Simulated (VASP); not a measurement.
# Cd (P6_3/mmc) in VASP: further runs

Runs on Cd. Level: PBE. Tasks: single point.

All numbers are computed with VASP 6.6.1; they aren't measurements. Logs are shortened: lines on timing, memory, paths and dates and some standing lists are left out, and cuts for length are marked.

## Step 1: The cell of the first run

It takes space group P6_3/mmc (No. 194, hexagonal). Conventional cell: a = 3.001 Å, b = 3.001 Å, c = 5.926 Å, α = 90.00°, β = 90.00°, γ = 120.00°. Within 4.0 Å of Cd (site symmetry -6m2) lie 12 Cd at 3.00 to 3.43 Å.

## Step 2: Single point, PBE

Input file INCAR:

```
  ALGO = Normal
  EDIFF = 1E-6
  ENCUT = 520
  GGA = PE
  ISIF = 2
  ISMEAR = 0
  LASPH = True
  LCHARG = False
  LREAL = False
  LWAVE = False
  NBANDS = 19
  NELM = 80
  PREC = Accurate
  SIGMA = 0.2
```

Input file KPOINTS:

```
k-points
0
Gamma
  12 12 6
```

Input file POSCAR:

```
Cd
1.0
    3.0007103730      0.0000000000      0.0000000000
   -1.5003551865      2.5986914124      0.0000000000
    0.0000000000      0.0000000000      5.9261569577
Cd
2
Direct
    0.3333333333      0.6666666667      0.2500000000
    0.6666666667      0.3333333333      0.7500000000
```

Potentials or basis: VASP PAW PBE potentials, release 64 (Cd).

Started as:

```console
$ cat potpaw_PBE.64/Cd/POTCAR > POTCAR
$ mpirun -np 1 vasp_std > vasp.out
```

OUTCAR:

```text
EDIFF = 1E-6
   ENCUT = 520
   GGA = PE
   ISIF = 2
   ISMEAR = 0
   LASPH = True
   LREAL = False
   NELM = 80
   PREC = Accurate

 ion  position               nearest neighbor table
   1  0.333  0.667  0.250-   2 3.43   2 3.43   2 3.43   2 3.43   2 3.43   2 3.43
   2  0.667  0.333  0.750-   1 3.43   1 3.43   1 3.43   1 3.43   1 3.43   1 3.43

  LATTYP: Found a hexagonal cell.
 ALAT       =     3.0007103730
 C/A-ratio  =     1.9749180098

  Lattice vectors:

 A1 = (   3.0007103730,   0.0000000000,   0.0000000000)
 A2 = (  -1.5003551865,   2.5986914124,   0.0000000000)
 A3 = (   0.0000000000,   0.0000000000,   5.9261569577)

Analysis of symmetry for initial positions (statically):
=====================================================================
 Subroutine PRICEL returns:
 Original cell was already a primitive cell.

 Routine SETGRP: Setting up the symmetry group for a
 hexagonal supercell.

 Subroutine GETGRP returns: Found 24 space group operations
 (whereof 12 operations were pure point group operations)
 out of a pool of 24 trial point group operations.

The static configuration has the point symmetry D_3d.
 The point group associated with its full space group is D_6h.

Analysis of symmetry for dynamics (positions and initial velocities):
=====================================================================
 Subroutine PRICEL returns:
 Original cell was already a primitive cell.

 Routine SETGRP: Setting up the symmetry group for a
 hexagonal supercell.

 Subroutine GETGRP returns: Found 24 space group operations
 (whereof 12 operations were pure point group operations)
 out of a pool of 24 trial point group operations.

The dynamic configuration has the point symmetry D_3d.
 The point group associated with its full space group is D_6h.

 Subroutine INISYM returns: Found 24 space group operations
 (whereof 12 operations are pure point group operations),
 and found     1 'primitive' translations

----------------------------------------------------------------------------------------

                                     Primitive cell

  volume of cell :      46.2117

  direct lattice vectors                    reciprocal lattice vectors
     3.000710373  0.000000000  0.000000000     0.333254422  0.192404530  0.000000000
    -1.500355186  2.598691412  0.000000000     0.000000000  0.384809060  0.000000000
     0.000000000  0.000000000  5.926156958     0.000000000  0.000000000  0.168743421

  length of vectors
     3.000710373  3.000710373  5.926156958     0.384809060  0.384809060  0.168743421

  position of ions in fractional coordinates (direct lattice)
     0.333333333  0.666666667  0.250000000
     0.666666667  0.333333333  0.750000000

  ion indices of the primitive-cell ions
   primitive index   ion index
                 1           1
                 2           2

----------------------------------------------------------------------------------------

 KPOINTS: k-points

Automatic generation of k-mesh.
 Grid dimensions read from file:
 generate k-points for:   12   12    6

 Generating k-lattice:

  Cartesian coordinates                     Fractional coordinates (reciprocal lattice)
     0.027771202  0.016033711  0.000000000     0.083333333  0.000000000  0.000000000
     0.000000000  0.032067422  0.000000000     0.000000000  0.083333333  0.000000000
     0.000000000  0.000000000  0.028123904     0.000000000  0.000000000  0.166666667

  Length of vectors
     0.032067422  0.032067422  0.028123904

  Shift w.r.t. Gamma in fractional coordinates (k-lattice)
     0.000000000  0.000000000  0.000000000

 Subroutine IBZKPT returns following result:
 ===========================================

 Found     76 irreducible k-points:

 Following reciprocal coordinates:
            Coordinates               Weight
  0.000000  0.000000  0.000000      1.000000
  0.083333 -0.000000  0.000000      6.000000
  0.166667  0.000000  0.000000      6.000000
  0.250000  0.000000  0.000000      6.000000
  0.333333  0.000000  0.000000      6.000000
  0.416667  0.000000  0.000000      6.000000
[... 16 lines left out ...]
  0.250000  0.000000  0.166667     12.000000
  0.333333  0.000000  0.166667     12.000000
 [... further k-points ...]
   k-points           NKPTS =     76   k-points in BZ     NKDIM =     76   number of bands    NBANDS=     19
   number of dos      NEDOS =    301   number of ions     NIONS =      2
   total plane-waves  NPLWV =  27648
   dimension x,y,z NGX =    24 NGY =   24 NGZ =   48
   dimension x,y,z NGXF=    48 NGYF=   48 NGZF=   96
   ions per type =               2
   NGX,Y,Z   is equivalent  to a cutoff of  13.30, 13.30, 13.47 a.u.
   NGXF,Y,Z  is equivalent  to a cutoff of  26.59, 26.59, 26.93 a.u.
 SYSTEM =  unknown system
   PREC   = accura    normal or accurate (medium, high low for compatibility)
   ISTART =      0    job   : 0-new  1-cont  2-samecut
   ICHARG =      2    charge: 1-file 2-atom 10-const
   ISPIN  =      1    spin polarized calculation?
   LNONCOLLINEAR =      F non collinear calculations
   LSORBIT =      F    spin-orbit coupling
   LASPH  =      T    aspherical Exc in radial PAW
   ENCUT  =  520.0 eV  38.22 Ry    6.18 a.u.   5.58  5.58 11.02*2*pi/ulx,y,z
   NELM   =     80;   NELMIN=  2; NELMDL= -5     # of ELM steps
   EDIFF  = 0.1E-05   stopping-criterion for ELM
   LREAL  =      F    real-space projection
   EDIFFG = 0.1E-04   stopping-criterion for IOM
   NSW    =      0    number of steps for IOM
   IBRION =     -1    ionic relax: 0-MD 1-quasi-New 2-CG
   NFREE  =      0    steps in history (QN), initial steepest desc. (CG)
   ISIF   =      2    stress and relaxation
   ISYM   =      2    0-nonsym 1-usesym 2-fastsym
   POTIM  = 0.5000    time-step for ionic-motion
   TEBEG  =    0.0;   TEEND  =   0.0 temperature during run
   PSTRESS=    0.0 pullay stress
   NELECT =      24.0000    total number of electrons
   NUPDOWN=      -1.0000    fix difference up-down
   EMIN   =  10.00;   EMAX   =-10.00  energy-range for DOS
   EFERMI =   0.00;   METHOD = LEGACY
   ISMEAR =     0;   SIGMA  =   0.20  broadening in eV -4-tet -1-fermi 0-gaus
   EFERMI_NEDOS =   21; number of points for ismear=-14 and -15
   IALGO  =     38    algorithm
   IMIX   =      4    mixing-type and parameters
     AMIX     =   0.40;   BMIX     =  1.00
     AMIX_MAG =   1.60;   BMIX_MAG =  1.00
  volume/ion in A,a.u.               =      23.11       155.93
  Fermi-wavevector in a.u.,A,eV,Ry     =   1.315915  2.486719 23.560298  1.731633
  Thomas-Fermi vector in A             =   2.446064
   LORBIT       =      0    0 simple, 1 ext, 2 COOP (PROOUT), +10 PAW based schemes
   GGA     = PE    functional components
   LHFCALC =     F    Hartree Fock is set to
   AEXX    =    0.0000 exact exchange contribution
   IVDW    =     0    specifies the selected vdW correction
   LEPSILON=     F    determine dielectric tensor
   LRPA    =     F    only Hartree local field effects (RPA)
 non-spin polarized calculation
 Gauss-broadening in eV      SIGMA  =   0.20
  energy-cutoff  :      520.00
  volume of cell :       46.21
 maximum number of plane-waves:      1271
 NGX is ok and might be reduce to    24

 number of electron      24.0000002 magnetization

 Free energy of the ion-electron system (eV)
  ---------------------------------------------------
  ext. energy  EPLUGINS =         0.00000000
  ---------------------------------------------------
  free energy    TOTEN  =        -1.50733375 eV

  energy without entropy =       -1.49911062  energy(sigma->0) =       -1.50322218

 E-fermi :   2.4996     XC(G=0): -10.6638

 val. band max:        2.4436921169   @ k =   0.1667   0.0833   0.1667
 cond. band min:       2.5843130688   @ k =   0.5000   0.0000   0.5000
 fundamental gap:      0.1406209519
 Fermi energy:         2.4995825297

 k-point     1 :       0.0000    0.0000    0.0000
  band No.  band energies     occupation
      1      -7.1944      2.00000
      2      -7.0208      2.00000
      3      -6.6352      2.00000
      4      -6.6352      2.00000
      5      -6.6012      2.00000
      6      -6.6012      2.00000
[... 11 lines left out ...]
     18      17.4196      0.00000
     19      18.1586      0.00000

 k-point     2 :       0.0833   -0.0000    0.0000
  band No.  band energies     occupation
      1      -7.1266      2.00000
      2      -6.9603      2.00000
      3      -6.6592      2.00000
      4      -6.6237      2.00000
      5      -6.5744      2.00000
      6      -6.5420      2.00000
[... 11 lines left out ...]
     18      16.7562      0.00000
     19      18.4630      0.00000

 k-point     3 :       0.1667    0.0000    0.0000
  band No.  band energies     occupation
      1      -7.0177      2.00000
      2      -6.8624      2.00000
      3      -6.7072      2.00000
      4      -6.6024      2.00000
      5      -6.4048      2.00000
      6      -6.3768      2.00000
[... 11 lines left out ...]
     18      16.1327      0.00000
     19      16.3900      0.00000

 k-point     4 :       0.2500    0.0000    0.0000
  band No.  band energies     occupation
      1      -7.0792      2.00000
      2      -6.9256      2.00000
      3      -6.5872      2.00000
      4      -6.5578      2.00000
      5      -6.4153      2.00000
      6      -6.3366      2.00000
[... 407 lines left out ...]
     18      16.2876      0.00000
     19      17.3399      0.00000

 k-point    23 :       0.2500    0.0000    0.1667
  band No.  band energies     occupation
      1      -7.0689      2.00000
      2      -6.9353      2.00000
      3      -6.6552      2.00000
      4      -6.4962      2.00000
      5      -6.4629      2.00000
      6      -6.2826      2.00000
[... 11 lines left out ...]
     18      15.1245      0.00000
     19      15.8352      0.00000

 k-point    24 :       0.3333    0.0000    0.1667
  band No.  band energies     occupation
      1      -7.1951      2.00000
      2      -7.0696      2.00000
      3      -6.7966      2.00000
      4      -6.5599      2.00000
      5      -6.3530      2.00000
      6      -6.2687      2.00000
[... 11 lines left out ...]
     18      14.0221      0.00000
     19      15.3922      0.00000

 [... further k-points ...]

------------------------ aborting loop because EDIFF is reached ----------------------------------------

  FORCE on cell =-STRESS in cart. coord.  units (eV):
  Direction    XX          YY          ZZ          XY          YZ          ZX
  --------------------------------------------------------------------------------------
  -------------------------------------------------------------------------------------
  Total        0.0803561      0.0803561      0.0465432      0.0000000      0.0000000      0.0000000
  in kB        2.7859785      2.7859785      1.6136697      0.0000000      0.0000000      0.0000000
  external PRESSURE =       2.3952089 kB  Pullay stress =       0.0000000 kB

 VOLUME and BASIS-vectors are now :
 -----------------------------------------------------------------------------
  energy-cutoff  :      520.00
  volume of cell :       46.21
      direct lattice vectors                 reciprocal lattice vectors
     3.000710373  0.000000000  0.000000000     0.333254422  0.192404530  0.000000000
    -1.500355186  2.598691412  0.000000000     0.000000000  0.384809060  0.000000000
     0.000000000  0.000000000  5.926156958     0.000000000  0.000000000  0.168743421

 POSITION                                       TOTAL-FORCE (eV/Angst)
 -----------------------------------------------------------------------------------
     -0.00000      1.73246      1.48154         0.000000      0.000000      0.000000
      1.50036      0.86623      4.44462        -0.000000     -0.000000      0.000000
 -----------------------------------------------------------------------------------
    total drift:                               -0.000000      0.000000     -0.000000

  FREE ENERGIE OF THE ION-ELECTRON SYSTEM (eV)
  ---------------------------------------------------
  free  energy   TOTEN  =        -1.5073337466 eV

  energy  without entropy=       -1.4991106203  energy(sigma->0) =       -1.50322218
```

Run time: 40 s. Hardware: 1 thread of Intel Xeon Platinum 8259CL at 2.50GHz (Skylake/Cascade Lake), shared host; peak memory 0.2 GiB.

What came out:

```
Free energy            : -1.5073 eV
Pressure               : 0.2 GPa
Band gap on the k mesh : zero (bands 12 and 13 overlap by 4.11 eV)
```

## Step 3: Single point, PBE

Input file INCAR:

```
  PREC = Accurate
  ENCUT = 520
  EDIFF = 1E-7
  ISMEAR = 0
  SIGMA = 0.3
  LREAL = F
  LASPH = T
  NELM = 100
  ALGO = Normal
  ISIF = 2
  LWAVE = F
  LCHARG = F
  GGA = PE
  NBANDS = 19
```

Input file KPOINTS:

```
Automatic mesh
0
Gamma
  12 12 6
```

POSCAR is that of step 2.

Potentials or basis: VASP PAW PBE potentials, release 64 (Cd).

Started as:

```console
$ cat potpaw_PBE.64/Cd/POTCAR > POTCAR
$ mpirun -np 1 vasp_std > vasp.out
```

OUTCAR:

```text
PREC = Accurate
   ENCUT = 520
   EDIFF = 1E-7
   ISMEAR = 0
   LREAL = F
   LASPH = T
   NELM = 100
   ISIF = 2
   GGA = PE

 ion  position               nearest neighbor table
   1  0.333  0.667  0.250-   2 3.43   2 3.43   2 3.43   2 3.43   2 3.43   2 3.43
   2  0.667  0.333  0.750-   1 3.43   1 3.43   1 3.43   1 3.43   1 3.43   1 3.43

  LATTYP: Found a hexagonal cell.
 ALAT       =     3.0007103730
 C/A-ratio  =     1.9749180098

  Lattice vectors:

 A1 = (   3.0007103730,   0.0000000000,   0.0000000000)
 A2 = (  -1.5003551865,   2.5986914124,   0.0000000000)
 A3 = (   0.0000000000,   0.0000000000,   5.9261569577)

Analysis of symmetry for initial positions (statically):
=====================================================================
 Subroutine PRICEL returns:
 Original cell was already a primitive cell.

 Routine SETGRP: Setting up the symmetry group for a
 hexagonal supercell.

[... 163 lines left out ...]
  ext. energy  EPLUGINS =         0.00000000
  ---------------------------------------------------
  free energy    TOTEN  =        -1.51251633 eV

  energy without entropy =       -1.49309206  energy(sigma->0) =       -1.50280419

 E-fermi :   2.5169     XC(G=0): -10.6636

 val. band max:        2.4439598278   @ k =   0.1667   0.0833   0.1667
 cond. band min:       2.5845337427   @ k =   0.5000   0.0000   0.5000
 fundamental gap:      0.1405739149
 Fermi energy:         2.5168867388

 k-point     1 :       0.0000    0.0000    0.0000
  band No.  band energies     occupation
      1      -7.1937      2.00000
      2      -7.0200      2.00000
      3      -6.6345      2.00000
      4      -6.6345      2.00000
      5      -6.6006      2.00000
      6      -6.6006      2.00000
[... 505 lines left out ...]
      6      -6.2678      2.00000
[... 11 lines left out ...]
     18      14.0223      0.00000
     19      15.3922      0.00000

 [... further k-points ...]

------------------------ aborting loop because EDIFF is reached ----------------------------------------

  FORCE on cell =-STRESS in cart. coord.  units (eV):
  Direction    XX          YY          ZZ          XY          YZ          ZX
  --------------------------------------------------------------------------------------
  -------------------------------------------------------------------------------------
  Total        0.1191402      0.1191402      0.0174621      0.0000000      0.0000000      0.0000000
  in kB        4.1306368      4.1306368      0.6054174      0.0000000      0.0000000      0.0000000
  external PRESSURE =       2.9555636 kB  Pullay stress =       0.0000000 kB

 VOLUME and BASIS-vectors are now :
 -----------------------------------------------------------------------------
  energy-cutoff  :      520.00
  volume of cell :       46.21
      direct lattice vectors                 reciprocal lattice vectors
     3.000710373  0.000000000  0.000000000     0.333254422  0.192404530  0.000000000
    -1.500355186  2.598691412  0.000000000     0.000000000  0.384809060  0.000000000
     0.000000000  0.000000000  5.926156958     0.000000000  0.000000000  0.168743421

 POSITION                                       TOTAL-FORCE (eV/Angst)
 -----------------------------------------------------------------------------------
     -0.00000      1.73246      1.48154        -0.000000      0.000000      0.000000
      1.50036      0.86623      4.44462         0.000000     -0.000000      0.000000
 -----------------------------------------------------------------------------------
    total drift:                               -0.000000      0.000000     -0.000000

  FREE ENERGIE OF THE ION-ELECTRON SYSTEM (eV)
  ---------------------------------------------------
  free  energy   TOTEN  =        -1.5125163255 eV

  energy  without entropy=       -1.4930920605  energy(sigma->0) =       -1.50280419
```

OSZICAR:

```text
N       E                     dE             d eps       ncg     rms          rms(c)
DAV:   1     0.174025194280E+03    0.17403E+03   -0.13076E+04  2888   0.126E+03
DAV:   2     0.255234903147E+01   -0.17147E+03   -0.16482E+03  3002   0.330E+02
DAV:   3    -0.159332219398E+01   -0.41457E+01   -0.41378E+01  3291   0.585E+01
DAV:   4    -0.160080336929E+01   -0.74812E-02   -0.74805E-02  3203   0.232E+00
DAV:   5    -0.160082740418E+01   -0.24035E-04   -0.24035E-04  3164   0.127E-01    0.387E+00
DAV:   6    -0.151468458290E+01    0.86143E-01   -0.22408E-01  3164   0.549E+00    0.317E+00
DAV:   7    -0.151170368810E+01    0.29809E-02   -0.23399E-02  3151   0.140E+00    0.159E+00
DAV:   8    -0.151242080436E+01   -0.71712E-03   -0.33850E-03  3085   0.680E-01    0.860E-02
DAV:   9    -0.151247450528E+01   -0.53701E-04   -0.32597E-05  3307   0.574E-02    0.351E-02
DAV:  10    -0.151251641846E+01   -0.41913E-04   -0.38048E-05  3112   0.590E-02    0.347E-03
DAV:  11    -0.151251632548E+01    0.92980E-07   -0.30225E-08  2424   0.138E-03
   1 F= -.15125163E+01 E0= -.15028042E+01  d E =-.194243E-01
```

Run time: 38 s. Hardware: 1 thread of Intel Xeon Platinum 8259CL at 2.50GHz (Skylake/Cascade Lake), shared host; peak memory 0.2 GiB.

Results:

```
Free energy            : -1.5125 eV
Pressure               : 0.3 GPa
Band gap on the k mesh : zero (bands 12 and 13 overlap by 4.11 eV)
```

Stress tensor (GPa, compression positive):
```
0.41 0.00 0.00
0.00 0.41 0.00
0.00 0.00 0.06
```

Levels at points of the mesh, in eV from the Fermi level:
| k point | band 8 | band 9 | band 10 | band 11 | band 12 | band 13 | band 14 | band 15 | band 16 | band 17 |
| --- | --- | --- | --- | --- | --- | --- | --- | --- | --- | --- |
| (0.00, 0.00, 0.00) | -8.62 | -8.45 | -8.45 | -8.40 | -3.54 | -2.88 | 9.02 | 13.14 | 14.56 | 14.90 |
| (0.50, 0.00, 0.00) | -8.47 | -8.17 | -8.15 | -2.04 | -1.62 | 1.63 | 2.65 | 2.99 | 5.01 | 8.58 |
| (0.00, 0.00, 0.50) | -8.53 | -8.53 | -8.53 | -7.08 | -7.08 | 2.85 | 2.85 | 14.86 | 14.86 | 15.74 |
| (0.50, 0.00, 0.50) | -8.47 | -8.16 | -8.16 | -1.31 | -1.31 | 0.07 | 0.07 | 7.33 | 7.33 | 9.96 |

Caveat: so wide a smearing shifts energies and pressures.

The gap in the log of VASP goes by the Fermi energy; the results here count the filled bands.